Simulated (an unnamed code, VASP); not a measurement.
## Two plane-wave programs on AlV2C

The input POSCAR:

```
AlV2C
1.0
    2.8875990726      0.0000000000      0.0000000000
   -1.4437995363      2.5007341528      0.0000000000
    0.0000000000      0.0000000000     13.1048231100
Al V C
2 4 2
Direct
    0.3333333300      0.6666666700      0.2500000000
    0.6666666700      0.3333333300      0.7500000000
    0.3333333300      0.6666666700      0.5863842200
    0.6666666700      0.3333333300      0.4136157800
    0.6666666700      0.3333333300      0.0863842200
    0.3333333300      0.6666666700      0.9136157800
    0.0000000000      0.0000000000      0.0000000000
    0.0000000000      0.0000000000      0.5000000000
```

Contents of INCAR.step1:

```
PREC = Accurate ; ENCUT = 520
ISMEAR = 0 ; SIGMA = 0.05
LREAL = False ; LASPH = True
NELM = 80 ; NBANDS = 43
GGA = PE ; ALGO = Normal
EDIFF = 1E-4 ; LWAVE = True
LCHARG = False
```

File INCAR.step2:

```
PREC = Accurate ; ENCUT = 520
EDIFF = 1E-6 ; ISMEAR = 0
SIGMA = 0.05 ; LREAL = False
LASPH = True ; NELM = 80
ALGO = Normal ; ISIF = 2
LWAVE = False ; LCHARG = False
METAGGA = R2SCAN ; LMIXTAU = True
NBANDS = 43 ; ISTART = 1
```

File KPOINTS:

```
regular mesh
0
Gamma
  15 15 4
```

Input for the unnamed code:

```yaml
crystal:
  lattice:
    - [2.8875990726, 0.0, 0.0]
    - [-1.4437995363, 2.5007341528, 0.0]
    - [0.0, 0.0, 13.10482311]
  atoms:
    - { symbol: Al, position: [0.33333333, 0.66666667, 0.25] }
    - { symbol: Al, position: [0.66666667, 0.33333333, 0.75] }
    - { symbol: V, position: [0.33333333, 0.66666667, 0.58638422] }
    - { symbol: V, position: [0.66666667, 0.33333333, 0.41361578] }
    - { symbol: V, position: [0.66666667, 0.33333333, 0.08638422] }
    - { symbol: V, position: [0.33333333, 0.66666667, 0.91361578] }
    - { symbol: C, position: [0.0, 0.0, 0.0] }
    - { symbol: C, position: [0.0, 0.0, 0.5] }
basis:
  ecutwfc: 500
  fft_grid_basis: typed
kpoints:
  mp_grid: { grid: [15, 15, 4] }
hamiltonian:
  xc: r2scan
scf:
  occupations: { method: gaussian, width: 0.05 }
  n_extra_bands: 8
output:
  forces: true
  stress: false
  eigenvalues: true
  bader: false
  write_density: false
  volumetric_format: npy
  band_densities:
    - { e_range: [-0.25, 0.25] }
    - { e_range: [-1.2, 0.0] }
    - { e_range: [-9.7, -6.46] }
    - { e_range: [-6.46, -3.23] }
    - { e_range: [-13.62, -11.42] }
  dos:
    e_range: [-30, 8]
    de: 0.02
    method: { smearing: { sigma: 0.03, scheme: gaussian } }
    projected: { site_lists: { Al: [Al], C: [C], V: [V] } }
checkpoint:
  read: start.run
  write: ck
  compress: false
  write_wavefunctions: false
  write_every: 100000
```

Alike in both runs: task single point; functional r2SCAN; k mesh 15 × 15 × 4; occupations gaussian, width 0.05 eV; no spin polarisation.

```csv
,VASP,unnamed code
version,VASP 6.6.1,unnamed code
potentials or method,"VASP PAW PBE potentials, release 64 (Al, V_sv, C)","scalar-relativistic, plane waves, PAW"
plane-wave cutoff (eV),520,500
valence electrons in the cell,66,66
```

|  | VASP | unnamed code | unnamed code less VASP |
| --- | --- | --- | --- |
| gap on the k mesh at the Fermi level (eV) | none | none | - |
| rms of the force components (eV/Å) | 0.054 | 0.099 | +0.0444 |

VASP's potentials were made for PBE, not for r2SCAN. Atom by atom the forces differ by 0.044 eV/Å (rms over components). A gap of «none» marks a metal or a gap that the smearing closes. The functional is the same, so the differences come from potentials, cutoffs and numerics.

Time and hardware:

|  | unnamed code | VASP |
| --- | --- | --- |
| wall time | 30 s | not given |
| run on | 2 threads | 1 core |
| processor | Arm Neoverse N1 | Intel Xeon Platinum 8488C (Sapphire Rapids) |
| launch command | `dft run input.yaml --threads 2 --pin off --max-ram 4096MiB --backend cpu --events-out ev --progress --plain --runs-dir out` | `mpirun -np 1 vasp_std > vasp.out` |

Each run was timed once on a shared host, so it is rough. A time includes anything else that the run computed. The unnamed code was a development build.
